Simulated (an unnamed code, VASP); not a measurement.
# MnBr3: VASP beside the unnamed code

```xyz
4
Lattice="5.2686 0.0000 0.0000 0.0000 5.2686 0.0000 0.0000 0.0000 5.2686" Properties=species:S:1:pos:R:3 pbc="T T T"
Mn    0.0000    0.0000    0.0000
Br    2.6343    0.0000    0.0000
Br    0.0000    0.0000    2.6343
Br    0.0000    2.6343    0.0000
```

Alike in both runs: task single point; functional PBE; k mesh 6 × 6 × 6; occupations gaussian, width 0.05 eV; collinear spin; Hubbard terms Mn d U = 3.9 eV.

|  | VASP | unnamed code |
| --- | --- | --- |
| version | VASP 6.6.1 | unnamed code |
| potentials or method | VASP PAW PBE potentials, release 64 (Mn_pv, Br) | scalar-relativistic, plane waves, PAW |
| plane-wave cutoff (eV) | 520 | 420 |
| valence electrons in the cell | 34 | 36 |

VASP gave:

| Property | Result |
| --- | --- |
| gap on the k mesh at the Fermi level (eV) | none |
| pressure (GPa) | -0.4 |
| net moment per atom (μB) | 1.04 |
| size of the moment on the site where the two differ most (μB) | 4.46 |

Question: Estimate the unnamed code's values.

Answer: gap on the k mesh at the Fermi level (eV): none; pressure (GPa): -0.1; net moment per atom (μB): 1.04; size of the moment on the site where the two differ most (μB): 4.41.

Site moments also hang on the region over which each program counts them. The programs project onto different local orbitals, so the same U acts differently, and such runs can settle in different states. A gap of «none» marks a metal or a gap that the smearing closes. VASP's potentials hold 34 valence electrons a cell and the unnamed code's 36, so a difference there can come from the potentials and not from the codes. The unnamed code's warnings: filled band counts differ across k points.

Cost of the runs:

- unnamed code: 5.5 s of wall time on 2 threads of an Arm Neoverse V2, started by `dft run input.yaml --threads 2 --pin off --max-ram 2662MiB --backend cpu --events-out ev --progress --plain --runs-dir out`.

Each time is that of a single run on a host shared with other jobs, which can slow it. A time includes anything else that the run computed. The unnamed code was a development build.
